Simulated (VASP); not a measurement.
**Ge: single point with PBE+D3(BJ)**

The system is Ge, a slab with vacuum.

```xyz
4
Lattice="4.0227 0.0000 0.0000 -2.0113 3.4838 0.0000 0.0000 0.0000 18.8685" Properties=species:S:1:pos:R:3 pbc="T T T"
Ge    0.0000    2.3225    5.1843
Ge    2.0113    1.1613    4.5000
Ge    3.3522    0.3871   10.1685
Ge    5.3636   -0.7742    9.4843
```

This cell differs from its parent crystal: layers slid over each other.

```
Program             : VASP 6.6.1
Task                : single point
Functional          : PBE
Dispersion          : D3(BJ)
Potentials or basis : VASP PAW PBE potentials, release 64 (Ge_d)
Cutoff              : 520 eV
k mesh              : 9 × 9 × 1
Occupations         : gaussian, width 0.1 eV
Spin                : no spin polarisation
```

| Property | Result |
| --- | --- |
| Largest force | 0.140 eV/Å |
| Band gap on the k mesh | 0.07 eV |
| Dispersion energy per atom | -0.189 eV |

Forces in eV/Å, atoms in the order of the input:
```
Ge  -0.017  0.010  0.138
Ge   0.000  0.000  0.026
Ge   0.000  0.000 -0.026
Ge   0.017 -0.010 -0.138
```

Levels at points of the mesh, in eV from the valence-band top:
```csv
k point,band 24,band 25,band 26,band 27,band 28,band 29,band 30,band 31,band 32,band 33
"(0.00, 0.00, 0.00)",-3.26,-0.42,-0.41,-0.41,-0.39,0.56,0.68,1.99,3.19,3.93
```

Wall time 3 min on 1 thread of Intel(R) Xeon(R) 6975P-C (Granite Rapids), with other jobs on the host, peak memory 0.45 GiB.

Caveat: the cell differs from its parent crystal (layers slid over each other).
